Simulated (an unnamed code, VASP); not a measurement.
# TaN: VASP beside the unnamed code

```
CELL_PARAMETERS angstrom
0.00000 2.17900 2.13542
2.17900 0.00000 2.13542
2.17900 2.17900 0.00000
ATOMIC_POSITIONS crystal
Ta 0.50000 0.50000 0.50000
N 0.00000 0.00000 0.00000
```

Change from the starting cell: zz strain of -2 %.

Alike in both runs: task single point; functional PBE; k mesh 9 × 9 × 9; occupations fermi-dirac, width 0.02 eV; no spin polarisation.

```csv
,VASP,unnamed code
version,VASP 6.6.1,unnamed code
potentials or method,"VASP PAW PBE potentials, release 64 (Ta_pv, N), cutoff 600 eV","all-electron LAPW, scalar-relativistic"
```

The unnamed code gave:

| Quantity | Value |
| --- | --- |
| pressure (GPa) | 23.1 |
| traceless stress, the component that is largest in VASP (GPa) | 10.39 |

Q: What did VASP give for the same quantities?

A: Pressure (GPa): 24.1; traceless stress, the component that is largest in VASP (GPa): 10.50.

The unnamed code ran all-electron here, and VASP with PAW potentials.

Spin-orbit coupling is off throughout.

How long it took:

|  | VASP | unnamed code |
| --- | --- | --- |
| wall time | not given | 19 s |
| run on | 1 core | 1 thread |
| processor | Intel Xeon 8259CL | Intel Xeon Platinum 8488C (Sapphire Rapids) |
| launch command | `mpirun -np 1 vasp_std > vasp.out` | `dft run input.yaml --threads 1 --pin off --max-ram 3072MiB --backend cpu --events-out ev --progress --plain --runs-dir out` |

Each time is that of a single run on a host shared with other jobs, which can slow it. A time includes anything else that the run computed. The unnamed code was a development build.
